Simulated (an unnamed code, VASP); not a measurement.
# TiMo30: VASP beside the unnamed code

```
CELL_PARAMETERS angstrom
0.00000 6.32262 6.32262
6.32262 0.00000 6.32262
6.32262 6.32262 0.00000
ATOMIC_POSITIONS crystal
Mo 0.99951 0.99951 0.99987
Mo 0.12425 0.12435 0.12467
Mo 0.24926 0.24927 0.24962
Mo 0.99957 0.99967 0.50060
Mo 0.12478 0.12471 0.62618
Mo 0.24977 0.24982 0.75190
Mo 0.37689 0.37681 0.86889
Mo 0.99959 0.50024 0.00002
Mo 0.12477 0.62580 0.12510
Mo 0.24974 0.75153 0.25022
Mo 0.37687 0.86851 0.37720
Mo 0.99964 0.49996 0.50034
Mo 0.12937 0.62313 0.62350
Mo 0.25137 0.74858 0.74897
Mo 0.37209 0.87566 0.87606
Mo 0.50021 0.99962 0.00000
Mo 0.62581 0.12478 0.12515
Mo 0.75150 0.24979 0.25016
Mo 0.86853 0.37686 0.37722
Mo 0.49993 0.99966 0.50038
Mo 0.62312 0.12937 0.62343
Mo 0.74857 0.25137 0.74900
Mo 0.87568 0.37207 0.87599
Mo 0.49993 0.50001 0.00006
Mo 0.62314 0.62308 0.12974
Mo 0.74857 0.74863 0.25175
Mo 0.87568 0.87562 0.37245
Mo 0.62379 0.62383 0.62421
Mo 0.75007 0.75007 0.75043
Mo 0.87589 0.87596 0.87631
Ti 0.37856 0.37866 0.37902
```

Alike in both runs: functional PBE; k mesh 1 × 1 × 1; occupations methfessel-paxton of order 1, width 0.1 eV; no spin polarisation.

The unnamed code relaxed the structure, and its values are those at the end. VASP's run is a single point on that final structure, the one shown.

|  | VASP | unnamed code |
| --- | --- | --- |
| version | VASP 6.6.1 | unnamed code |
| potentials or method | VASP PAW PBE potentials, release 64 (Mo_sv, Ti_sv) | plane-wave PAW DFT |
| plane-wave cutoff (eV) | 400 | 420 |
| valence electrons in the cell | 432 | 432 |

```tsv
	VASP	unnamed code	unnamed code less VASP
rms of the force components (eV/Å)	0.004	0.002	-0.0021
```

How long it took:

|  | VASP | unnamed code |
| --- | --- | --- |
| wall time | not given | 11 s |
| run on | 1 core | 8 threads |
| processor | Intel Xeon 8259CL | Arm Neoverse V1 |
| launch command | `mpirun -np 1 vasp_gam > vasp.out` | `dft run input.yaml --threads 8 --pin off --max-ram 18841MiB --backend cpu --events-out ev --progress --plain --runs-dir out` |

Each run was timed once on a host shared with other jobs, which can slow it. The unnamed code's time covers its whole relaxation, of 5 steps. The unnamed code was a development build.
